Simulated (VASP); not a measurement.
# PC30 (a cell with a defect) in VASP: a series of runs

The runs below take PC30 (a cell with a defect) through single point, with PBE.

Program: VASP 6.6.1. These are calculated values, not measurements. Logs are shortened: lines on timing, memory, paths and dates and some standing lists are left out, and cuts for length are marked.

## Step 1: The cell of the first run

The cell holds a defect, 31 atoms: a = 6.186 Å, b = 6.186 Å, c = 6.186 Å, α = 109.47°, β = 109.47°, γ = 109.47°.

## Step 2: Single point, PBE, collinear spin

File INCAR:

```
SYSTEM = PC30
PREC = Accurate
ENCUT = 520
EDIFF = 1E-6
ISMEAR = 0
SIGMA = 0.01
LREAL = Auto
LASPH = .TRUE.
NELM = 200
ALGO = Normal
ISIF = 2
LWAVE = .FALSE.
LCHARG = .FALSE.
ISPIN = 2
MAGMOM = 0.02 0.02 0 0 0.01 0 0 0.03 0 0 0.03 0.01 0.02 0.01 0.03 0.02 0.01 0.03 0.01 0 0.03 0.03 0 0 0.01 0 0.02 0.02 0 0 0.19
LORBIT = 11
NUPDOWN = 1.0
GGA = PE
NBANDS = 88
NELECT = 127.0
GGA_COMPAT = .FALSE.
```

File KPOINTS:

```
Automatic mesh
0
Gamma
  1 1 1
  0.25 0.25 0.25
```

File POSCAR:

```
PC30
1.0
   -3.5716218700      3.5716218700      3.5716218700
    3.5716218700     -3.5716218700      3.5716218700
    3.5716218700      3.5716218700     -3.5716218700
C P
30 1
Direct
    0.0055691921      0.0060880675      0.0057110752
    0.0055721314      0.2551239141      0.7567440611
    0.0012702047      0.5028505392      0.5057184962
    0.0012993642      0.7551126893      0.2534587711
    0.2539037586      0.0032856942      0.7538983374
    0.2532991660      0.2508187246      0.5057153923
    0.2533091746      0.7550961194      0.0014243285
    0.4950295004      0.0052972133      0.4951935157
    0.5055569534      0.2508101676      0.2534435168
    0.5055748950      0.5028567177      0.0014335867
    0.4950182197      0.7446000579      0.7559132260
    0.7537364761      0.0032768067      0.2540324482
    0.7566119307      0.2551337536      0.0057240877
    0.7537051814      0.5034181410      0.7538563211
    0.7557641827      0.7446003170      0.4951753412
    0.0014271229      0.0019763419      0.7525817793
    0.0042196914      0.2537537881      0.5041802439
    0.0022433424      0.5125468728      0.2631538800
    0.0042242026      0.7535557094      0.0043569853
    0.2523809618      0.0062284837      0.5048106109
    0.2629479971      0.2517765484      0.2631095362
    0.2629707804      0.5125344390      0.0023752685
    0.2523649884      0.7542023562      0.7568452719
    0.5046621276      0.0062212266      0.2525311443
    0.5040702743      0.2537967497      0.0043856887
    0.5046578025      0.5019433804      0.7568335238
    0.7524342413      0.0019811570      0.0015538295
    0.7524562984      0.2509827839      0.7526119041
    0.7566708910      0.5019208618      0.5048038571
    0.7567130793      0.7542056586      0.2525222778
    0.3792282109      0.6288120566      0.3793931572
```

Potentials or basis: VASP PAW PBE potentials, release 64 (C, P).

Command:

```sh
> cat potpaw_PBE.64/C/POTCAR potpaw_PBE.64/P/POTCAR > POTCAR
> mpirun -np 1 vasp_std > vasp.out
```

OUTCAR:

```text
SYSTEM = PC30
   PREC = Accurate
   ENCUT = 520
   EDIFF = 1E-6
   ISMEAR = 0
   LREAL = Auto
   LASPH = .TRUE.
   NELM = 200
   ISIF = 2
   ISPIN = 2
   LORBIT = 11
   NUPDOWN = 1.0
   GGA = PE
   NELECT = 127.0

 ion  position               nearest neighbor table
   1  0.006  0.006  0.006-  16 1.55  27 1.55  19 1.56  21 1.57
   2  0.006  0.255  0.757-  28 1.55  16 1.55  17 1.56  22 1.57
   3  0.001  0.503  0.506-  29 1.51  18 1.52  17 1.54  23 1.55
   4  0.001  0.755  0.253-  30 1.51  18 1.52  19 1.54  20 1.55
   5  0.254  0.003  0.754-  23 1.54  20 1.54  25 1.55  16 1.56
   6  0.253  0.251  0.506-  20 1.51  21 1.52  17 1.54  26 1.55
[... 22 lines left out ...]
  29  0.757  0.502  0.505-   3 1.51  15 1.52  14 1.54   9 1.55
  30  0.757  0.754  0.253-   4 1.51  15 1.52  12 1.54  10 1.55
  31  0.379  0.629  0.379-   8 1.97  11 1.97  15 1.97  18 1.97  22 1.97  21 1.97

  LATTYP: Found a body centered cubic cell.
 ALAT       =     7.1432437400

  Lattice vectors:

 A1 = (  -3.5716218700,   3.5716218700,   3.5716218700)
 A2 = (   3.5716218700,  -3.5716218700,   3.5716218700)
 A3 = (   3.5716218700,   3.5716218700,  -3.5716218700)

Analysis of symmetry for initial positions (statically):
=====================================================================
 Subroutine PRICEL returns:
 Original cell was already a primitive cell.

 Routine SETGRP: Setting up the symmetry group for a
 body centered cubic supercell.

 Subroutine GETGRP returns: Found  1 space group operations
 (whereof  1 operations were pure point group operations)
 out of a pool of 48 trial point group operations.

The static configuration has the point symmetry C_1 .

Analysis of symmetry for dynamics (positions and initial velocities):
=====================================================================
 Subroutine PRICEL returns:
 Original cell was already a primitive cell.

 Routine SETGRP: Setting up the symmetry group for a
 body centered cubic supercell.

 Subroutine GETGRP returns: Found  1 space group operations
 (whereof  1 operations were pure point group operations)
 out of a pool of 48 trial point group operations.

The dynamic configuration has the point symmetry C_1 .

Analysis of structural, dynamic, and magnetic symmetry:
=====================================================================
 Subroutine PRICEL returns:
 Original cell was already a primitive cell.

 Routine SETGRP: Setting up the symmetry group for a
 body centered cubic supercell.

 Subroutine GETGRP returns: Found  1 space group operations
 (whereof  1 operations were pure point group operations)
 out of a pool of 48 trial point group operations.

The overall configuration has the point symmetry C_1 .

 Subroutine INISYM returns: Found  1 space group operations
 (whereof  1 operations are pure point group operations),
 and found     1 'primitive' translations

----------------------------------------------------------------------------------------

                                     Primitive cell

  volume of cell :     182.2453

  direct lattice vectors                    reciprocal lattice vectors
    -3.571621870  3.571621870  3.571621870     0.000000000  0.139992423  0.139992423
     3.571621870 -3.571621870  3.571621870     0.139992423  0.000000000  0.139992423
     3.571621870  3.571621870 -3.571621870     0.139992423  0.139992423  0.000000000

  length of vectors
     6.186230544  6.186230544  6.186230544     0.197979183  0.197979183  0.197979183

  position of ions in fractional coordinates (direct lattice)
     0.005569192  0.006088068  0.005711075
     0.005572131  0.255123914  0.756744061
     0.001270205  0.502850539  0.505718496
     0.001299364  0.755112689  0.253458771
     0.253903759  0.003285694  0.753898337
     0.253299166  0.250818725  0.505715392
[... 23 lines left out ...]
     0.756713079  0.754205659  0.252522278
     0.379228211  0.628812057  0.379393157

  ion indices of the primitive-cell ions
   primitive index   ion index
                 1           1
                 2           2
                 3           3
                 4           4
                 5           5
                 6           6
[... 23 lines left out ...]
                30          30
                31          31

----------------------------------------------------------------------------------------

 KPOINTS: Automatic mesh

Automatic generation of k-mesh.
 Grid dimensions read from file:
 generate k-points for:    1    1    1

 Generating k-lattice:

  Cartesian coordinates                     Fractional coordinates (reciprocal lattice)
     0.000000000  0.139992423  0.139992423     1.000000000  0.000000000  0.000000000
     0.139992423  0.000000000  0.139992423     0.000000000  1.000000000  0.000000000
     0.139992423  0.139992423  0.000000000     0.000000000  0.000000000  1.000000000

  Length of vectors
     0.197979183  0.197979183  0.197979183

  Shift w.r.t. Gamma in fractional coordinates (k-lattice)
     0.250000000  0.250000000  0.250000000

 Subroutine IBZKPT returns following result:
 ===========================================

 Found      1 irreducible k-points:

 Following reciprocal coordinates:
            Coordinates               Weight
  0.250000  0.250000  0.250000      2.000000
   k-points           NKPTS =      1   k-points in BZ     NKDIM =      1   number of bands    NBANDS=     88
   number of dos      NEDOS =    301   number of ions     NIONS =     31
   total plane-waves  NPLWV = 110592
   dimension x,y,z NGX =    48 NGY =   48 NGZ =   48
   dimension x,y,z NGXF=    96 NGYF=   96 NGZF=   96
   ions per type =              30   1
   NGX,Y,Z   is equivalent  to a cutoff of  12.90, 12.90, 12.90 a.u.
   NGXF,Y,Z  is equivalent  to a cutoff of  25.80, 25.80, 25.80 a.u.
 SYSTEM =  PC30
   PREC   = accura    normal or accurate (medium, high low for compatibility)
   ISTART =      0    job   : 0-new  1-cont  2-samecut
   ICHARG =      2    charge: 1-file 2-atom 10-const
   ISPIN  =      2    spin polarized calculation?
   LNONCOLLINEAR =      F non collinear calculations
   LSORBIT =      F    spin-orbit coupling
   LASPH  =      T    aspherical Exc in radial PAW
   ENCUT  =  520.0 eV  38.22 Ry    6.18 a.u.  11.50 11.50 11.50*2*pi/ulx,y,z
   NELM   =    200;   NELMIN=  2; NELMDL= -5     # of ELM steps
   EDIFF  = 0.1E-05   stopping-criterion for ELM
   LREAL  =      T    real-space projection
   EDIFFG = 0.1E-04   stopping-criterion for IOM
   NSW    =      0    number of steps for IOM
   IBRION =     -1    ionic relax: 0-MD 1-quasi-New 2-CG
   NFREE  =      0    steps in history (QN), initial steepest desc. (CG)
   ISIF   =      2    stress and relaxation
   ISYM   =      2    0-nonsym 1-usesym 2-fastsym
   POTIM  = 0.5000    time-step for ionic-motion
   TEBEG  =    0.0;   TEEND  =   0.0 temperature during run
   PSTRESS=    0.0 pullay stress
   NELECT =     127.0000    total number of electrons
   NUPDOWN=       1.0000    fix difference up-down
   EMIN   =  10.00;   EMAX   =-10.00  energy-range for DOS
   EFERMI =   0.00;   METHOD = LEGACY
   ISMEAR =     0;   SIGMA  =   0.01  broadening in eV -4-tet -1-fermi 0-gaus
   EFERMI_NEDOS =   21; number of points for ismear=-14 and -15
   IALGO  =     38    algorithm
   IMIX   =      4    mixing-type and parameters
     AMIX     =   0.40;   BMIX     =  1.00
     AMIX_MAG =   1.60;   BMIX_MAG =  1.00
  volume/ion in A,a.u.               =       5.88        39.67
  Fermi-wavevector in a.u.,A,eV,Ry     =   1.451412  2.742770 28.661975  2.106596
  Thomas-Fermi vector in A             =   2.568912
   LORBIT       =     11    0 simple, 1 ext, 2 COOP (PROOUT), +10 PAW based schemes
   GGA     = PE    functional components
   LHFCALC =     F    Hartree Fock is set to
   AEXX    =    0.0000 exact exchange contribution
   IVDW    =     0    specifies the selected vdW correction
   LEPSILON=     F    determine dielectric tensor
   LRPA    =     F    only Hartree local field effects (RPA)
 spin polarized calculation
 Gauss-broadening in eV      SIGMA  =   0.01
  energy-cutoff  :      520.00
  volume of cell :      182.25
 maximum number of plane-waves:      4904
 NGX is ok and might be reduce to    48

 number of electron     127.0000003 magnetization       1.0000051

 Free energy of the ion-electron system (eV)
  ---------------------------------------------------
  ext. energy  EPLUGINS =         0.00000000
  ---------------------------------------------------
  free energy    TOTEN  =      -247.27375310 eV

  energy without entropy =     -247.27375310  energy(sigma->0) =     -247.27375310

 E-fermi :  10.4269     XC(G=0): -13.2609

 val. band max:       13.7900791378   @ k =   0.2500   0.2500   0.2500
 cond. band min:      14.1363372406   @ k =   0.2500   0.2500   0.2500
 fundamental gap:      0.3462581028
 Fermi energy:        13.8672479857

 spin component 1

 k-point     1 :       0.2500    0.2500    0.2500
  band No.  band energies     occupation
      1     -10.1735      1.00000
      2     -10.1735      1.00000
      3      -9.9482      1.00000
      4      -9.2743      1.00000
      5      -6.0663      1.00000
      6      -5.9260      1.00000
[... 67 lines left out ...]
     74      16.1374      0.00000
     75      16.1375      0.00000
 Fermi energy:        10.4269206317

 spin component 2

 k-point     1 :       0.2500    0.2500    0.2500
  band No.  band energies     occupation
      1     -10.1483      1.00000
      2     -10.1483      1.00000
      3      -9.9140      1.00000
      4      -9.2126      1.00000
      5      -6.0620      1.00000
      6      -5.9046      1.00000
[... 67 lines left out ...]
     74      16.2162      0.00000
     75      16.2163      0.00000
 [bands above 75 left out]

------------------------ aborting loop because EDIFF is reached ----------------------------------------

  FORCE on cell =-STRESS in cart. coord.  units (eV):
  Direction    XX          YY          ZZ          XY          YZ          ZX
  --------------------------------------------------------------------------------------
  -------------------------------------------------------------------------------------
  Total       38.2148637     38.2298879     38.2052713    -10.7271431    -10.7341332    -10.7452965
  in kB      335.9591591    336.0912415    335.8748293    -94.3057654    -94.3672179    -94.4653579
  external PRESSURE =     335.9750767 kB  Pullay stress =       0.0000000 kB

 VOLUME and BASIS-vectors are now :
 -----------------------------------------------------------------------------
  energy-cutoff  :      520.00
  volume of cell :      182.25
      direct lattice vectors                 reciprocal lattice vectors
    -3.571621870  3.571621870  3.571621870     0.000000000  0.139992423  0.139992423
     3.571621870 -3.571621870  3.571621870     0.139992423  0.000000000  0.139992423
     3.571621870  3.571621870 -3.571621870     0.139992423  0.139992423  0.000000000

 POSITION                                       TOTAL-FORCE (eV/Angst)
 -----------------------------------------------------------------------------------
      0.02225      0.01854      0.02124         0.009878     -0.004693      0.010289
      3.59411      1.81150     -1.77170         0.006301      0.005513      0.004888
      3.59769      0.01478     -0.00571         0.002806      0.008978     -0.003230
      3.59760     -1.78708      1.79636         0.005459     -0.002642      0.004924
      1.79753      3.58775     -1.77406        -0.008122      0.004334      0.003566
      1.79736      1.81508     -0.00571         0.006582     -0.000260      0.000209
[... 23 lines left out ...]
      0.89296      0.91087      4.49452         0.007875     -0.009182     -0.000879
      2.24647      0.46363      2.24529        -0.011257     -0.007584     -0.008206
 -----------------------------------------------------------------------------------
    total drift:                                0.077999      0.141939      0.062668

  FREE ENERGIE OF THE ION-ELECTRON SYSTEM (eV)
  ---------------------------------------------------
  free  energy   TOTEN  =      -247.2737531038 eV

  energy  without entropy=     -247.2737531038  energy(sigma->0) =     -247.27375310

 total charge

# of ion       s       p       d       tot
------------------------------------------
    1        0.825   1.747   0.000   2.572
    2        0.825   1.747   0.000   2.572
    3        0.833   1.795   0.000   2.628
    4        0.833   1.795   0.000   2.628
    5        0.827   1.775   0.000   2.602
    6        0.833   1.795   0.000   2.628
[... 23 lines left out ...]
   30        0.833   1.795   0.000   2.628
   31        1.076   1.379   0.000   2.455
--------------------------------------------------
tot         25.939  54.678   0.000  80.617

 magnetization (x)

# of ion       s       p       d       tot
------------------------------------------
    1        0.003   0.015   0.000   0.019
    2        0.003   0.015   0.000   0.019
    3        0.000   0.000   0.000   0.001
    4        0.000   0.000   0.000   0.001
    5        0.003   0.011   0.000   0.014
    6        0.000   0.000   0.000   0.001
[... 23 lines left out ...]
   30        0.000   0.000   0.000   0.001
   31        0.173   0.015   0.000   0.188
--------------------------------------------------
tot          0.249   0.345   0.000   0.594
```

Run time: 2.2 min. Hardware: 1 thread of Intel Xeon (Emerald Rapids), shared host; peak memory 0.38 GiB.

Results:

* Free energy: -247.2738 eV
* Largest force: 0.023 eV/Å
* Net moment: 1.00 μB per cell
* Site moments: C +0.02, +0.00, +0.01, +0.03 (each value once); P +0.19 μB
* Valence electrons inside the program's atomic spheres: C 2.57, 2.63, 2.60 (each value once); P 2.46

Forces in eV/Å, atoms in the order of the input:
```
C    0.010 -0.005  0.010
C    0.006  0.006  0.005
C    0.003  0.009 -0.003
C    0.005 -0.003  0.005
C   -0.008  0.004  0.004
C    0.007  0.000  0.000
C    0.010 -0.003  0.004
C   -0.010  0.001 -0.005
C    0.002  0.003  0.007
C   -0.002  0.007  0.003
C   -0.013 -0.007  0.004
C    0.004  0.007 -0.008
C    0.006  0.007  0.006
C    0.006 -0.002  0.006
C    0.001 -0.005 -0.010
C   -0.001 -0.008 -0.007
C    0.006  0.006  0.010
C   -0.022  0.005  0.005
C    0.008  0.010  0.004
C    0.002  0.004 -0.005
C    0.002 -0.016  0.006
C    0.001  0.007 -0.018
C   -0.001 -0.005  0.006
C   -0.005  0.002  0.002
C    0.009  0.004 -0.002
C   -0.007  0.001  0.000
C   -0.007 -0.005 -0.004
C   -0.010 -0.006 -0.009
C    0.003 -0.001 -0.006
C    0.008 -0.009 -0.001
P   -0.011 -0.008 -0.008
```

Caveat: the k points lie up to 1.24 Å⁻¹ apart, too coarse for converged energies, forces and pressures; the cell carries a net charge on a neutralising background, which shifts energy and pressure; the cell is charged against a uniform background, so pressure and absolute levels hang on convention; the total moment is fixed, so each spin has its own Fermi level and the state may be an excited one.

(Part 1 of 2 ends here.)
